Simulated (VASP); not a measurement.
# SnGe3Te4 (P6/mmm) in VASP: single point with PBE

Aim: the single point of SnGe3Te4 with PBE.

Program: VASP 6.6.1. These are calculated values, not measurements. Logs are shortened: lines on timing, memory, paths and dates and some standing lists are left out, and cuts for length are marked.

## (1) The cell of the first run

Symmetry: P6/mmm, No. 191, hexagonal system. Conventional cell: a = 6.459 Å, b = 6.459 Å, c = 6.032 Å, α = 90.00°, β = 90.00°, γ = 120.00°. Sn (site symmetry 6/mmm) has 2 Te at 3.02 Å and 6 Ge at 3.23 Å within 4.0 Å. Ge (site symmetry mmm) has 2 Te at 3.02 Å and 4 Ge at 3.23 Å and 2 Sn at 3.23 Å within 4.0 Å. Within 4.0 Å of Te (site symmetry mmm) lie 2 Ge at 3.02 Å and 6 Te at 3.23 Å. Te (site symmetry 6/mmm) has 2 Sn at 3.02 Å and 6 Te at 3.23 Å within 4.0 Å.

The cell was generated, and may not be a known phase.

## (2) Single point, PBE

INCAR

```
SYSTEM = SnGe3Te4
ALGO     = Normal         ! electronic algorithm
EDIFF    = 1E-6           ! SCF threshold, eV
ENCUT    = 500            ! plane-wave cutoff, eV
GGA      = PE             ! functional
GGA_COMPAT= .FALSE.      
ISIF     = 2              ! what is computed and relaxed
ISMEAR   = 0              ! smearing method
LASPH    = .TRUE.         ! aspherical terms in the spheres
LCHARG   = .FALSE.        ! write CHGCAR
LREAL    = .FALSE.        ! projectors in reciprocal space
LWAVE    = .FALSE.        ! write WAVECAR
NBANDS   = 50             ! bands
NELM     = 120            ! most SCF steps
PREC     = Accurate       ! precision mode
SIGMA    = 0.2            ! smearing width, eV
```

KPOINTS

```
k-points
0
G
  3 3 3
  0 0 0
```

POSCAR

```
SnGe3Te4
1.0
    6.4594357059      0.0000000000      0.0000000000
   -3.2297178529      5.5940354154      0.0000000000
    0.0000000000      0.0000000000      6.0318487534
Sn Ge Te
1 3 4
Direct
    0.0000000000      0.0000000000      0.0000000000
    0.5000000000      0.0000000000      0.0000000000
    0.0000000000      0.5000000000      0.0000000000
    0.5000000000      0.5000000000      0.0000000000
    0.5000000000      0.0000000000      0.5000000000
    0.0000000000      0.5000000000      0.5000000000
    0.5000000000      0.5000000000      0.5000000000
    0.0000000000      0.0000000000      0.5000000000
```

Potentials or basis: VASP PAW PBE potentials, release 64 (Sn_d, Ge_d, Te).

Run with:

```sh
cat potpaw_PBE.64/Sn_d/POTCAR potpaw_PBE.64/Ge_d/POTCAR potpaw_PBE.64/Te/POTCAR > POTCAR
mpirun -np 1 vasp_std > vasp.out
```

OUTCAR:

```text
SYSTEM = SnGe3Te4
   EDIFF = 1E-6
   ENCUT = 500
   GGA = PE
   ISIF = 2
   ISMEAR = 0
   LASPH = .TRUE.
   LREAL = .FALSE.
   NELM = 120
   PREC = Accurate

 ion  position               nearest neighbor table
   1  0.000  0.000  0.000-   8 3.02   8 3.02   3 3.23   3 3.23   2 3.23   2 3.23   4 3.23   4 3.23

   2  0.500  0.000  0.000-   5 3.02   5 3.02   1 3.23   1 3.23
   3  0.000  0.500  0.000-   6 3.02   6 3.02   1 3.23   1 3.23
   4  0.500  0.500  0.000-   7 3.02   7 3.02   1 3.23   1 3.23
   5  0.500  0.000  0.500-   2 3.02   2 3.02   7 3.23   7 3.23   8 3.23   8 3.23   6 3.23   6 3.23

   6  0.000  0.500  0.500-   3 3.02   3 3.02   8 3.23   8 3.23   7 3.23   7 3.23   5 3.23   5 3.23

   7  0.500  0.500  0.500-   4 3.02   4 3.02   5 3.23   5 3.23   6 3.23   6 3.23   8 3.23   8 3.23

   8  0.000  0.000  0.500-   1 3.02   1 3.02   6 3.23   6 3.23   5 3.23   5 3.23   7 3.23   7 3.23

  LATTYP: Found a hexagonal cell.
 ALAT       =     6.4594357059
 C/A-ratio  =     0.9338042869

  Lattice vectors:

 A1 = (   6.4594357059,   0.0000000000,   0.0000000000)
 A2 = (  -3.2297178529,   5.5940354154,   0.0000000000)
 A3 = (   0.0000000000,   0.0000000000,   6.0318487534)

Analysis of symmetry for initial positions (statically):
=====================================================================
 Subroutine PRICEL returns:
 Original cell was already a primitive cell.

 Routine SETGRP: Setting up the symmetry group for a
 hexagonal supercell.

 Subroutine GETGRP returns: Found 24 space group operations
 (whereof 24 operations were pure point group operations)
 out of a pool of 24 trial point group operations.

The static configuration has the point symmetry D_6h.

Analysis of symmetry for dynamics (positions and initial velocities):
=====================================================================
 Subroutine PRICEL returns:
 Original cell was already a primitive cell.

 Routine SETGRP: Setting up the symmetry group for a
 hexagonal supercell.

 Subroutine GETGRP returns: Found 24 space group operations
 (whereof 24 operations were pure point group operations)
 out of a pool of 24 trial point group operations.

The dynamic configuration has the point symmetry D_6h.

 Subroutine INISYM returns: Found 24 space group operations
 (whereof 24 operations are pure point group operations),
 and found     1 'primitive' translations

----------------------------------------------------------------------------------------

                                     Primitive cell

  volume of cell :     217.9567

  direct lattice vectors                    reciprocal lattice vectors
     6.459435706  0.000000000  0.000000000     0.154812285  0.089380914  0.000000000
    -3.229717853  5.594035415  0.000000000     0.000000000  0.178761829  0.000000000
     0.000000000  0.000000000  6.031848753     0.000000000  0.000000000  0.165786650

  length of vectors
     6.459435706  6.459435706  6.031848753     0.178761829  0.178761829  0.165786650

  position of ions in fractional coordinates (direct lattice)
     0.000000000  0.000000000  0.000000000
     0.500000000  0.000000000  0.000000000
     1.000000000  0.500000000  0.000000000
     0.500000000  0.500000000  0.000000000
     0.500000000  0.000000000  0.500000000
     1.000000000  0.500000000  0.500000000
     0.500000000  0.500000000  0.500000000
     0.000000000  0.000000000  0.500000000

  ion indices of the primitive-cell ions
   primitive index   ion index
                 1           1
                 2           2
                 3           3
                 4           4
                 5           5
                 6           6
                 7           7
                 8           8

----------------------------------------------------------------------------------------

 KPOINTS: k-points

Automatic generation of k-mesh.
 Grid dimensions read from file:
 generate k-points for:    3    3    3

 Generating k-lattice:

  Cartesian coordinates                     Fractional coordinates (reciprocal lattice)
     0.051604095  0.029793638  0.000000000     0.333333333 -0.000000000  0.000000000
     0.000000000  0.059587276  0.000000000     0.000000000  0.333333333  0.000000000
     0.000000000  0.000000000  0.055262217     0.000000000  0.000000000  0.333333333

  Length of vectors
     0.059587276  0.059587276  0.055262217

  Shift w.r.t. Gamma in fractional coordinates (k-lattice)
     0.000000000  0.000000000  0.000000000

 Subroutine IBZKPT returns following result:
 ===========================================

 Found      6 irreducible k-points:

 Following reciprocal coordinates:
            Coordinates               Weight
  0.000000  0.000000  0.000000      1.000000
  0.333333  0.000000  0.000000      6.000000
  0.333333  0.333333  0.000000      2.000000
  0.000000  0.000000  0.333333      2.000000
  0.333333  0.000000  0.333333     12.000000
  0.333333  0.333333  0.333333      4.000000
   k-points           NKPTS =      6   k-points in BZ     NKDIM =      6   number of bands    NBANDS=     50
   number of dos      NEDOS =    301   number of ions     NIONS =      8
   total plane-waves  NPLWV = 110592
   dimension x,y,z NGX =    48 NGY =   48 NGZ =   48
   dimension x,y,z NGXF=    96 NGYF=   96 NGZF=   96
   ions per type =               1   3   4
   NGX,Y,Z   is equivalent  to a cutoff of  12.35, 12.35, 13.23 a.u.
   NGXF,Y,Z  is equivalent  to a cutoff of  24.71, 24.71, 26.46 a.u.
 SYSTEM =  SnGe3Te4
   PREC   = accura    normal or accurate (medium, high low for compatibility)
   ISTART =      0    job   : 0-new  1-cont  2-samecut
   ICHARG =      2    charge: 1-file 2-atom 10-const
   ISPIN  =      1    spin polarized calculation?
   LNONCOLLINEAR =      F non collinear calculations
   LSORBIT =      F    spin-orbit coupling
   LASPH  =      T    aspherical Exc in radial PAW
   ENCUT  =  500.0 eV  36.75 Ry    6.06 a.u.  11.78 11.78 11.00*2*pi/ulx,y,z
   NELM   =    120;   NELMIN=  2; NELMDL= -5     # of ELM steps
   EDIFF  = 0.1E-05   stopping-criterion for ELM
   LREAL  =      F    real-space projection
   EDIFFG = 0.1E-04   stopping-criterion for IOM
   NSW    =      0    number of steps for IOM
   IBRION =     -1    ionic relax: 0-MD 1-quasi-New 2-CG
   NFREE  =      0    steps in history (QN), initial steepest desc. (CG)
   ISIF   =      2    stress and relaxation
   ISYM   =      2    0-nonsym 1-usesym 2-fastsym
   POTIM  = 0.5000    time-step for ionic-motion
   TEBEG  =    0.0;   TEEND  =   0.0 temperature during run
   PSTRESS=    0.0 pullay stress
   NELECT =      80.0000    total number of electrons
   NUPDOWN=      -1.0000    fix difference up-down
   EMIN   =  10.00;   EMAX   =-10.00  energy-range for DOS
   EFERMI =   0.00;   METHOD = LEGACY
   ISMEAR =     0;   SIGMA  =   0.20  broadening in eV -4-tet -1-fermi 0-gaus
   EFERMI_NEDOS =   21; number of points for ismear=-14 and -15
   IALGO  =     38    algorithm
   IMIX   =      4    mixing-type and parameters
     AMIX     =   0.40;   BMIX     =  1.00
     AMIX_MAG =   1.60;   BMIX_MAG =  1.00
  volume/ion in A,a.u.               =      27.24       183.86
  Fermi-wavevector in a.u.,A,eV,Ry     =   1.172145  2.215033 18.693376  1.373924
  Thomas-Fermi vector in A             =   2.308578
   LORBIT       =      0    0 simple, 1 ext, 2 COOP (PROOUT), +10 PAW based schemes
   GGA     = PE    functional components
   LHFCALC =     F    Hartree Fock is set to
   AEXX    =    0.0000 exact exchange contribution
   IVDW    =     0    specifies the selected vdW correction
   LEPSILON=     F    determine dielectric tensor
   LRPA    =     F    only Hartree local field effects (RPA)
 non-spin polarized calculation
 Gauss-broadening in eV      SIGMA  =   0.20
  energy-cutoff  :      500.00
  volume of cell :      217.96
 maximum number of plane-waves:      5578
 NGX is ok and might be reduce to    48

 number of electron      79.9999998 magnetization

 Free energy of the ion-electron system (eV)
  ---------------------------------------------------
  ext. energy  EPLUGINS =         0.00000000
  ---------------------------------------------------
  free energy    TOTEN  =       -28.38975866 eV

  energy without entropy =      -28.27404274  energy(sigma->0) =      -28.33190070

 E-fermi :   6.6446     XC(G=0):  -9.9395

 val. band max:        6.6368069569   @ k =   0.3333   0.3333   0.3333
 cond. band min:       6.6484537765   @ k =   0.3333   0.3333   0.3333
 fundamental gap:      0.0116468197
 Fermi energy:         6.6446087225

 k-point     1 :       0.0000    0.0000    0.0000
  band No.  band energies     occupation
      1     -18.1099      2.00000
      2     -18.0945      2.00000
      3     -18.0945      2.00000
      4     -18.0891      2.00000
      5     -18.0809      2.00000
      6     -18.0809      2.00000
[... 42 lines left out ...]
     49      11.0275      0.00000
     50      11.0275      0.00000

 k-point     2 :       0.3333    0.0000    0.0000
  band No.  band energies     occupation
      1     -18.1056      2.00000
      2     -18.0956      2.00000
      3     -18.0921      2.00000
      4     -18.0862      2.00000
      5     -18.0802      2.00000
      6     -18.0785      2.00000
[... 42 lines left out ...]
     49      10.7041      0.00000
     50      11.1007      0.00000

 k-point     3 :       0.3333    0.3333    0.0000
  band No.  band energies     occupation
      1     -18.1000      2.00000
      2     -18.1000      2.00000
      3     -18.0905      2.00000
      4     -18.0821      2.00000
      5     -18.0821      2.00000
      6     -18.0780      2.00000
[... 42 lines left out ...]
     49      10.7639      0.00000
     50      10.7639      0.00000

 k-point     4 :       0.0000    0.0000    0.3333
  band No.  band energies     occupation
      1     -18.1098      2.00000
      2     -18.0945      2.00000
      3     -18.0945      2.00000
      4     -18.0892      2.00000
      5     -18.0810      2.00000
      6     -18.0810      2.00000
[... 42 lines left out ...]
     49      10.5916      0.00000
     50      10.5916      0.00000

 k-point     5 :       0.3333    0.0000    0.3333
  band No.  band energies     occupation
      1     -18.1055      2.00000
      2     -18.0956      2.00000
      3     -18.0921      2.00000
      4     -18.0862      2.00000
      5     -18.0802      2.00000
      6     -18.0785      2.00000
[... 42 lines left out ...]
     49       9.8301      0.00000
     50      10.2475      0.00000

 k-point     6 :       0.3333    0.3333    0.3333
  band No.  band energies     occupation
      1     -18.0999      2.00000
      2     -18.0999      2.00000
      3     -18.0905      2.00000
      4     -18.0821      2.00000
      5     -18.0821      2.00000
      6     -18.0780      2.00000
[... 42 lines left out ...]
     49       9.4553      0.00000
     50       9.7915      0.00000

------------------------ aborting loop because EDIFF is reached ----------------------------------------

  FORCE on cell =-STRESS in cart. coord.  units (eV):
  Direction    XX          YY          ZZ          XY          YZ          ZX
  --------------------------------------------------------------------------------------
  -------------------------------------------------------------------------------------
  Total       -0.7180311     -0.7180311      0.5092288     -0.0000000     -0.0000000      0.0000000
  in kB       -5.2781726     -5.2781726      3.7432888     -0.0000000     -0.0000000      0.0000000
  external PRESSURE =      -2.2710188 kB  Pullay stress =       0.0000000 kB

 VOLUME and BASIS-vectors are now :
 -----------------------------------------------------------------------------
  energy-cutoff  :      500.00
  volume of cell :      217.96
      direct lattice vectors                 reciprocal lattice vectors
     6.459435706  0.000000000  0.000000000     0.154812285  0.089380914  0.000000000
    -3.229717853  5.594035415  0.000000000     0.000000000  0.178761829  0.000000000
     0.000000000  0.000000000  6.031848753     0.000000000  0.000000000  0.165786650

 POSITION                                       TOTAL-FORCE (eV/Angst)
 -----------------------------------------------------------------------------------
      0.00000      0.00000      0.00000         0.000000      0.000000      0.000000
      3.22972      0.00000      0.00000        -0.000000      0.000000      0.000000
     -1.61486      2.79702      0.00000         0.000000      0.000000      0.000000
      1.61486      2.79702      0.00000        -0.000000      0.000000      0.000000
      3.22972      0.00000      3.01592         0.000000      0.000000      0.000000
     -1.61486      2.79702      3.01592         0.000000      0.000000      0.000000
      1.61486      2.79702      3.01592         0.000000      0.000000      0.000000
      0.00000      0.00000      3.01592         0.000000      0.000000      0.000000
 -----------------------------------------------------------------------------------
    total drift:                               -0.000000      0.000000      0.000000

  FREE ENERGIE OF THE ION-ELECTRON SYSTEM (eV)
  ---------------------------------------------------
  free  energy   TOTEN  =       -28.3897586595 eV

  energy  without entropy=      -28.2740427441  energy(sigma->0) =      -28.33190070
```

Wall time 1.7 min (1 thread of Intel Xeon (Emerald Rapids), shared host); peak memory 0.34 GiB.

Results:

- Free energy: -28.3898 eV
- Pressure: -0.2 GPa
- Band gap on the k mesh: zero (bands 40 and 41 overlap by 0.70 eV)

Stress tensor (GPa, compression positive):
```
-0.53  0.00  0.00
 0.00 -0.53  0.00
 0.00  0.00  0.37
```

Levels at points of the mesh, in eV from the Fermi level:
```tsv
k point	band 36	band 37	band 38	band 39	band 40	band 41	band 42	band 43	band 44	band 45
(0.00, 0.00, 0.00)	-2.62	-2.62	-2.54	0.46	0.47	0.47	2.63	2.63	2.72	3.18
```

Caveat: the k points lie up to 0.37 Å⁻¹ apart, too coarse for converged energies and pressures of a metal; spin-orbit coupling is left out, which moves the levels of the heavy elements.
